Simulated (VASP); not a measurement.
# AlP (R3m) in VASP: a series of runs

AlP is run at these levels: LDA; tasks: single point.

All numbers are computed with VASP 6.6.1; they aren't measurements. Logs are shortened: lines on timing, memory, paths and dates and some standing lists are left out, and cuts for length are marked.

### Step 1. The cell of the first run

The structure is trigonal, space group R3m (No. 160). Conventional cell: a = 3.833 Å, b = 3.833 Å, c = 9.459 Å, α = 90.00°, β = 90.00°, γ = 120.00°. Within 3.1 Å of Al (site symmetry 3m) lie 4 P at 2.35 to 2.36 Å. Within 3.1 Å of P (site symmetry 3m) lie 4 Al at 2.35 to 2.36 Å.

### Step 2. Single point, LDA (equal xy, yz and zx engineering shears of +0.5 %)

The input, INCAR:

```
PREC = Accurate
ENCUT = 500
EDIFF = 1E-6
ISMEAR = 0
SIGMA = 0.01
LREAL = False
LASPH = True
NELM = 120
ALGO = Normal
ISIF = 2
LWAVE = False
LCHARG = False
GGA = CA
NBANDS = 11
GGA_COMPAT = False
```

The input, KPOINTS:

```
regular mesh
0
Gamma
  8 8 8
```

The input, POSCAR:

```
AlP
1.0
    0.0135846297      2.7237182531      2.7237182531
    2.7237182531      0.0135846297      2.7237182531
    2.7237182531      2.7237182531      0.0135846297
Al P
1 1
Direct
   -0.0003816234     -0.0003816234     -0.0003816234
    0.7503816234      0.7503816234      0.7503816234
```

Potentials or basis: VASP PAW LDA potentials, release 64 (Al, P).

On the command line:

```console
$ cat potpaw_LDA.64/Al/POTCAR potpaw_LDA.64/P/POTCAR > POTCAR
$ mpirun -np 1 vasp_std > vasp.out
```

OUTCAR:

```text
PREC = Accurate
   ENCUT = 500
   EDIFF = 1E-6
   ISMEAR = 0
   LREAL = False
   LASPH = True
   NELM = 120
   ISIF = 2
   GGA = CA

 ion  position               nearest neighbor table
   1  1.000  1.000  1.000-   2 2.35   2 2.35   2 2.35   2 2.36
   2  0.750  0.750  0.750-   1 2.35   1 2.35   1 2.35   1 2.36

  LATTYP: Found a trigonal (rhomboedric) cell.
 ALAT       =     3.8519432481
 COS(alpha) =     0.5049812504

  Lattice vectors:

 A1 = (   0.0135846297,   2.7237182531,   2.7237182531)
 A2 = (   2.7237182531,   0.0135846297,   2.7237182531)
 A3 = (   2.7237182531,   2.7237182531,   0.0135846297)

Analysis of symmetry for initial positions (statically):
=====================================================================
 Subroutine PRICEL returns:
 Original cell was already a primitive cell.

 Routine SETGRP: Setting up the symmetry group for a
 trigonal (rhombohedral) supercell.

 Subroutine GETGRP returns: Found  6 space group operations
 (whereof  6 operations were pure point group operations)
 out of a pool of 12 trial point group operations.

The static configuration has the point symmetry C_3v.

Analysis of symmetry for dynamics (positions and initial velocities):
=====================================================================
 Subroutine PRICEL returns:
 Original cell was already a primitive cell.

 Routine SETGRP: Setting up the symmetry group for a
 trigonal (rhombohedral) supercell.

 Subroutine GETGRP returns: Found  6 space group operations
 (whereof  6 operations were pure point group operations)
 out of a pool of 12 trial point group operations.

The dynamic configuration has the point symmetry C_3v.

 Subroutine INISYM returns: Found  6 space group operations
 (whereof  6 operations are pure point group operations),
 and found     1 'primitive' translations

----------------------------------------------------------------------------------------

                                     Primitive cell

  volume of cell :      40.1102

  direct lattice vectors                    reciprocal lattice vectors
     0.013584630  2.723718253  2.723718253    -0.184951685  0.184033811  0.184033811
     2.723718253  0.013584630  2.723718253     0.184033811 -0.184951685  0.184033811
     2.723718253  2.723718253  0.013584630     0.184033811  0.184033811 -0.184951685

  length of vectors
     3.851943248  3.851943248  3.851943248     0.319286725  0.319286725  0.319286725

  position of ions in fractional coordinates (direct lattice)
     0.999618377  0.999618377  0.999618377
     0.750381623  0.750381623  0.750381623

  ion indices of the primitive-cell ions
   primitive index   ion index
                 1           1
                 2           2

----------------------------------------------------------------------------------------

 KPOINTS: regular mesh

Automatic generation of k-mesh.
 Grid dimensions read from file:
 generate k-points for:    8    8    8

 Generating k-lattice:

  Cartesian coordinates                     Fractional coordinates (reciprocal lattice)
    -0.023118961  0.023004226  0.023004226     0.125000000  0.000000000  0.000000000
     0.023004226 -0.023118961  0.023004226     0.000000000  0.125000000  0.000000000
     0.023004226  0.023004226 -0.023118961     0.000000000  0.000000000  0.125000000

  Length of vectors
     0.039910841  0.039910841  0.039910841

  Shift w.r.t. Gamma in fractional coordinates (k-lattice)
     0.000000000  0.000000000  0.000000000

 Subroutine IBZKPT returns following result:
 ===========================================

 Found     65 irreducible k-points:

 Following reciprocal coordinates:
            Coordinates               Weight
  0.000000  0.000000  0.000000      1.000000
  0.125000  0.000000  0.000000      6.000000
  0.250000  0.000000  0.000000      6.000000
  0.375000  0.000000  0.000000      6.000000
  0.500000  0.000000  0.000000      3.000000
  0.125000  0.125000  0.000000      6.000000
[... 16 lines left out ...]
  0.250000  0.125000  0.125000      6.000000
  0.375000  0.125000  0.125000      6.000000
 [... further k-points ...]
   k-points           NKPTS =     65   k-points in BZ     NKDIM =     65   number of bands    NBANDS=     11
   number of dos      NEDOS =    301   number of ions     NIONS =      2
   total plane-waves  NPLWV =  21952
   dimension x,y,z NGX =    28 NGY =   28 NGZ =   28
   dimension x,y,z NGXF=    56 NGYF=   56 NGZF=   56
   ions per type =               1   1
   NGX,Y,Z   is equivalent  to a cutoff of  12.08, 12.08, 12.08 a.u.
   NGXF,Y,Z  is equivalent  to a cutoff of  24.17, 24.17, 24.17 a.u.
 SYSTEM =  unknown system
   PREC   = accura    normal or accurate (medium, high low for compatibility)
   ISTART =      0    job   : 0-new  1-cont  2-samecut
   ICHARG =      2    charge: 1-file 2-atom 10-const
   ISPIN  =      1    spin polarized calculation?
   LNONCOLLINEAR =      F non collinear calculations
   LSORBIT =      F    spin-orbit coupling
   LASPH  =      T    aspherical Exc in radial PAW
   ENCUT  =  500.0 eV  36.75 Ry    6.06 a.u.   7.02  7.02  7.02*2*pi/ulx,y,z
   NELM   =    120;   NELMIN=  2; NELMDL= -5     # of ELM steps
   EDIFF  = 0.1E-05   stopping-criterion for ELM
   LREAL  =      F    real-space projection
   EDIFFG = 0.1E-04   stopping-criterion for IOM
   NSW    =      0    number of steps for IOM
   IBRION =     -1    ionic relax: 0-MD 1-quasi-New 2-CG
   NFREE  =      0    steps in history (QN), initial steepest desc. (CG)
   ISIF   =      2    stress and relaxation
   ISYM   =      2    0-nonsym 1-usesym 2-fastsym
   POTIM  = 0.5000    time-step for ionic-motion
   TEBEG  =    0.0;   TEEND  =   0.0 temperature during run
   PSTRESS=    0.0 pullay stress
   NELECT =       8.0000    total number of electrons
   NUPDOWN=      -1.0000    fix difference up-down
   EMIN   =  10.00;   EMAX   =-10.00  energy-range for DOS
   EFERMI =   0.00;   METHOD = LEGACY
   ISMEAR =     0;   SIGMA  =   0.01  broadening in eV -4-tet -1-fermi 0-gaus
   EFERMI_NEDOS =   21; number of points for ismear=-14 and -15
   IALGO  =     38    algorithm
   IMIX   =      4    mixing-type and parameters
     AMIX     =   0.40;   BMIX     =  1.00
     AMIX_MAG =   1.60;   BMIX_MAG =  1.00
  volume/ion in A,a.u.               =      20.06       135.34
  Fermi-wavevector in a.u.,A,eV,Ry     =   0.956503  1.807529 12.447947  0.914898
  Thomas-Fermi vector in A             =   2.085437
   LORBIT       =      0    0 simple, 1 ext, 2 COOP (PROOUT), +10 PAW based schemes
   GGA     = CA    functional components
   LHFCALC =     F    Hartree Fock is set to
   AEXX    =    0.0000 exact exchange contribution
   IVDW    =     0    specifies the selected vdW correction
   LEPSILON=     F    determine dielectric tensor
   LRPA    =     F    only Hartree local field effects (RPA)
 non-spin polarized calculation
 Gauss-broadening in eV      SIGMA  =   0.01
  energy-cutoff  :      500.00
  volume of cell :       40.11
 maximum number of plane-waves:      1036
   NGX = 13   NGY = 13   NGZ = 13

 number of electron       8.0000000 magnetization

 Free energy of the ion-electron system (eV)
  ---------------------------------------------------
  ext. energy  EPLUGINS =         0.00000000
  ---------------------------------------------------
  free energy    TOTEN  =       -11.41167159 eV

  energy without entropy =      -11.41167159  energy(sigma->0) =      -11.41167159

 E-fermi :   4.6769     XC(G=0):  -9.5038

 val. band max:        4.6057419722   @ k =   0.0000   0.0000   0.0000
 cond. band min:       5.9962120759   @ k =   0.5000   0.5000   0.0000
 fundamental gap:      1.3904701037
 Fermi energy:         4.6768615519

 k-point     1 :       0.0000    0.0000    0.0000
  band No.  band energies     occupation
      1      -7.0046      2.00000
      2       4.5407      2.00000
      3       4.6057      2.00000
      4       4.6057      2.00000
      5       7.8204      0.00000
      6       9.0193      0.00000
      7       9.1078      0.00000
      8       9.1078      0.00000
      9      13.4134      0.00000
     10      13.4134      0.00000
     11      14.6699      0.00000

 k-point     2 :       0.1250    0.0000    0.0000
  band No.  band energies     occupation
      1      -6.8277      2.00000
      2       3.3481      2.00000
      3       4.3969      2.00000
      4       4.4502      2.00000
      5       8.2086      0.00000
      6       9.3178      0.00000
      7       9.3960      0.00000
      8       9.6470      0.00000
      9      12.8797      0.00000
     10      12.9035      0.00000
     11      15.3164      0.00000

 k-point     3 :       0.2500    0.0000    0.0000
  band No.  band energies     occupation
      1      -6.3281      2.00000
      2       1.3617      2.00000
      3       4.0991      2.00000
      4       4.1436      2.00000
      5       7.8067      0.00000
      6       9.6310      0.00000
      7       9.6892      0.00000
      8      11.4714      0.00000
      9      12.8242      0.00000
     10      12.8969      0.00000
     11      14.7706      0.00000

 k-point     4 :       0.3750    0.0000    0.0000
  band No.  band energies     occupation
      1      -5.6513      2.00000
      2      -0.3189      2.00000
      3       3.8633      2.00000
      4       3.9000      2.00000
      5       7.4211      0.00000
      6       9.4326      0.00000
      7       9.4783      0.00000
      8      12.6171      0.00000
      9      14.2210      0.00000
     10      14.3334      0.00000
     11      15.1029      0.00000
[... 239 lines left out ...]
 k-point    22 :       0.1250    0.1250    0.1250
  band No.  band energies     occupation
      1      -6.8306      2.00000
      2       3.2852      2.00000
      3       4.4575      2.00000
      4       4.4575      2.00000
      5       8.2797      0.00000
      6       9.3901      0.00000
      7       9.3901      0.00000
      8       9.5348      0.00000
      9      12.9098      0.00000
     10      12.9098      0.00000
     11      15.3149      0.00000

 k-point    23 :       0.2500    0.1250    0.1250
  band No.  band energies     occupation
      1      -6.5465      2.00000
      2       2.3454      2.00000
      3       3.5341      2.00000
      4       4.4581      2.00000
      5       8.8216      0.00000
      6       9.2227      0.00000
      7       9.5406      0.00000
      8      10.5360      0.00000
      9      11.9809      0.00000
     10      13.4340      0.00000
     11      16.2819      0.00000

 k-point    24 :       0.3750    0.1250    0.1250
  band No.  band energies     occupation
      1      -5.9752      2.00000
      2       0.7722      2.00000
      3       2.9170      2.00000
      4       4.1422      2.00000
      5       8.4568      0.00000
      6       9.6126      0.00000
      7       9.8409      0.00000
      8      11.3503      0.00000
      9      12.1866      0.00000
     10      14.8979      0.00000
     11      15.8816      0.00000

 [... further k-points ...]
[... 5 lines left out ...]
  --------------------------------------------------------------------------------------
  -------------------------------------------------------------------------------------
  Total        0.0142049      0.0142049      0.0142049     -0.0778133     -0.0778133     -0.0778133
  in kB        0.5674065      0.5674065      0.5674065     -3.1082018     -3.1082018     -3.1082018
  external PRESSURE =       0.5674065 kB  Pullay stress =       0.0000000 kB

 VOLUME and BASIS-vectors are now :
 -----------------------------------------------------------------------------
  energy-cutoff  :      500.00
  volume of cell :       40.11
      direct lattice vectors                 reciprocal lattice vectors
     0.013584630  2.723718253  2.723718253    -0.184951685  0.184033811  0.184033811
     2.723718253  0.013584630  2.723718253     0.184033811 -0.184951685  0.184033811
     2.723718253  2.723718253  0.013584630     0.184033811  0.184033811 -0.184951685

 POSITION                                       TOTAL-FORCE (eV/Angst)
 -----------------------------------------------------------------------------------
      5.45894      5.45894      5.45894        -0.000118     -0.000118     -0.000118
      4.09785      4.09785      4.09785         0.000118      0.000118      0.000118
 -----------------------------------------------------------------------------------
    total drift:                                0.000026      0.000026      0.000026

  FREE ENERGIE OF THE ION-ELECTRON SYSTEM (eV)
  ---------------------------------------------------
  free  energy   TOTEN  =       -11.4116715868 eV

  energy  without entropy=      -11.4116715868  energy(sigma->0) =      -11.41167159
```

Wall time 19 s (1 thread of Intel Xeon 8259CL, shared host); peak memory 0.15 GiB.

What came out:

- Free energy: -11.4117 eV
- Pressure: 0.1 GPa
- Band gap on the k mesh: 1.39 eV (least direct gap 3.21 eV)

Levels at points of the mesh, in eV from the valence-band top:
```tsv
k point	band 1	band 2	band 3	band 4	band 5	band 6	band 7	band 8
(0.00, 0.00, 0.00)	-11.61	-0.06	0.00	0.00	3.21	4.41	4.50	4.50
(0.50, 0.00, 0.00)	-9.87	-5.66	-0.83	-0.79	2.68	4.68	4.72	8.07
(0.50, 0.50, 0.00)	-9.19	-5.42	-2.20	-2.14	1.39	2.31	10.98	10.99
(0.50, 0.50, 0.50)	-9.90	-5.69	-0.76	-0.76	2.76	4.75	4.75	8.13
```

Caveat: the cell differs from its parent crystal (equal xy, yz and zx engineering shears of +0.5 %).

### Step 3. Single point, LDA (atom 1 moved by [0.01, 0.01, 0.01] A)

The input, INCAR:

```
SYSTEM = AlP
ALGO = Normal
EDIFF = 1E-6
ENCUT = 500
GGA_COMPAT = .FALSE.
ISIF = 2
ISMEAR = 0
LASPH = .TRUE.
LCHARG = .FALSE.
LREAL = .FALSE.
LWAVE = .FALSE.
NBANDS = 11
NELM = 120
PREC = Accurate
SIGMA = 0.01
```

The input, KPOINTS:

```
k-points
0
G
  8 8 8
  0 0 0
```

The input, POSCAR:

```
AlP
1.0
    0.0000000000      2.7169259382      2.7169259382
    2.7169259382      0.0000000000      2.7169259382
    2.7169259382      2.7169259382      0.0000000000
Al P
1 1
Direct
    0.0018403152      0.0018403152      0.0018403152
    0.7500000000      0.7500000000      0.7500000000
```

Potentials or basis: VASP PAW LDA potentials, release 64 (Al, P).

On the command line:

```console
$ cat potpaw_LDA.64/Al/POTCAR potpaw_LDA.64/P/POTCAR > POTCAR
$ mpirun -np 1 vasp_std > vasp.out
```

OUTCAR:

```text
SYSTEM = AlP
   EDIFF = 1E-6
   ENCUT = 500
   ISIF = 2
   ISMEAR = 0
   LASPH = .TRUE.
   LREAL = .FALSE.
   NELM = 120
   PREC = Accurate

 ion  position               nearest neighbor table
   1  0.002  0.002  0.002-   2 2.35   2 2.35   2 2.35   2 2.37
   2  0.750  0.750  0.750-   1 2.35   1 2.35   1 2.35   1 2.37

  LATTYP: Found a face centered cubic cell.
 ALAT       =     5.4338518764

  Lattice vectors:

 A1 = (   0.0000000000,   2.7169259382,   2.7169259382)
 A2 = (   2.7169259382,   0.0000000000,   2.7169259382)
 A3 = (   2.7169259382,   2.7169259382,   0.0000000000)

Analysis of symmetry for initial positions (statically):
=====================================================================
 Subroutine PRICEL returns:
 Original cell was already a primitive cell.

 Routine SETGRP: Setting up the symmetry group for a
 face centered cubic supercell.

 Subroutine GETGRP returns: Found  6 space group operations
 (whereof  6 operations were pure point group operations)
 out of a pool of 48 trial point group operations.

The static configuration has the point symmetry C_3v.

Analysis of symmetry for dynamics (positions and initial velocities):
=====================================================================
 Subroutine PRICEL returns:
 Original cell was already a primitive cell.

 Routine SETGRP: Setting up the symmetry group for a
 face centered cubic supercell.

 Subroutine GETGRP returns: Found  6 space group operations
 (whereof  6 operations were pure point group operations)
 out of a pool of 48 trial point group operations.

The dynamic configuration has the point symmetry C_3v.

 Subroutine INISYM returns: Found  6 space group operations
 (whereof  6 operations are pure point group operations),
 and found     1 'primitive' translations

----------------------------------------------------------------------------------------

                                     Primitive cell

[... 112 lines left out ...]
  Fermi-wavevector in a.u.,A,eV,Ry     =   0.956497  1.807518 12.447791  0.914887
  Thomas-Fermi vector in A             =   2.085431
   LORBIT       =      0    0 simple, 1 ext, 2 COOP (PROOUT), +10 PAW based schemes
   GGA     = CA    functional components
   LHFCALC =     F    Hartree Fock is set to
   AEXX    =    0.0000 exact exchange contribution
   IVDW    =     0    specifies the selected vdW correction
   LEPSILON=     F    determine dielectric tensor
   LRPA    =     F    only Hartree local field effects (RPA)
 non-spin polarized calculation
 Gauss-broadening in eV      SIGMA  =   0.01
  energy-cutoff  :      500.00
  volume of cell :       40.11
 maximum number of plane-waves:      1036
   NGX = 13   NGY = 13   NGZ = 13

 number of electron       8.0000000 magnetization

 Free energy of the ion-electron system (eV)
  ---------------------------------------------------
  ext. energy  EPLUGINS =         0.00000000
  ---------------------------------------------------
  free energy    TOTEN  =       -11.41073420 eV

  energy without entropy =      -11.41073420  energy(sigma->0) =      -11.41073420

 E-fermi :   4.6815     XC(G=0):  -9.5037

 val. band max:        4.6388567989   @ k =   0.0000   0.0000   0.0000
 cond. band min:       5.9968630073   @ k =   0.5000   0.5000   0.0000
 fundamental gap:      1.3580062083
 Fermi energy:         4.6814802865

 k-point     1 :       0.0000    0.0000    0.0000
  band No.  band energies     occupation
      1      -7.0050      2.00000
      2       4.5558      2.00000
      3       4.5558      2.00000
      4       4.6389      2.00000
      5       7.8250      0.00000
      6       9.0566      0.00000
      7       9.0859      0.00000
      8       9.0859      0.00000
      9      13.4131      0.00000
     10      13.4131      0.00000
     11      14.6680      0.00000
[... 309 lines left out ...]
 k-point    24 :       0.1250    0.1250    0.3750
  band No.  band energies     occupation
      1      -5.9746      2.00000
      2       0.7563      2.00000
      3       2.9751      2.00000
      4       4.1007      2.00000
      5       8.4565      0.00000
      6       9.6084      0.00000
      7       9.8695      0.00000
      8      11.2857      0.00000
      9      12.1146      0.00000
     10      14.9783      0.00000
     11      15.9461      0.00000

 [... further k-points ...]
[... 5 lines left out ...]
  --------------------------------------------------------------------------------------
  -------------------------------------------------------------------------------------
  Total        0.0166638      0.0166638      0.0166638     -0.0846509     -0.0846509     -0.0846509
  in kB        0.6656110      0.6656110      0.6656110     -3.3812615     -3.3812615     -3.3812615
  external PRESSURE =       0.6656110 kB  Pullay stress =       0.0000000 kB

 VOLUME and BASIS-vectors are now :
 -----------------------------------------------------------------------------
  energy-cutoff  :      500.00
  volume of cell :       40.11
      direct lattice vectors                 reciprocal lattice vectors
     0.000000000  2.716925938  2.716925938    -0.184031516  0.184031516  0.184031516
     2.716925938  0.000000000  2.716925938     0.184031516 -0.184031516  0.184031516
     2.716925938  2.716925938  0.000000000     0.184031516  0.184031516 -0.184031516

 POSITION                                       TOTAL-FORCE (eV/Angst)
 -----------------------------------------------------------------------------------
      0.01000      0.01000      0.01000        -0.099836     -0.099836     -0.099836
      4.07539      4.07539      4.07539         0.099836      0.099836      0.099836
 -----------------------------------------------------------------------------------
    total drift:                               -0.000001     -0.000001     -0.000001

  FREE ENERGIE OF THE ION-ELECTRON SYSTEM (eV)
  ---------------------------------------------------
  free  energy   TOTEN  =       -11.4107341991 eV

  energy  without entropy=      -11.4107341991  energy(sigma->0) =      -11.41073420
```

Wall time 20 s (1 thread of Intel Xeon 8259CL, shared host); peak memory 0.15 GiB.

What came out:

* Free energy: -11.4107 eV
* Pressure: 0.1 GPa
* Largest force: 0.173 eV/Å
* Band gap on the k mesh: 1.36 eV (least direct gap 3.19 eV)

Forces on the atoms (eV/Å):
```
Al  -0.100 -0.100 -0.100
P    0.100  0.100  0.100
```

Stress tensor (GPa, compression positive):
```
 0.07 -0.34 -0.34
-0.34  0.07 -0.34
-0.34 -0.34  0.07
```

Caveat: the cell differs from its parent crystal (atom 1 moved by [0.01, 0.01, 0.01] A).

(Continued in part 2 of 2.)
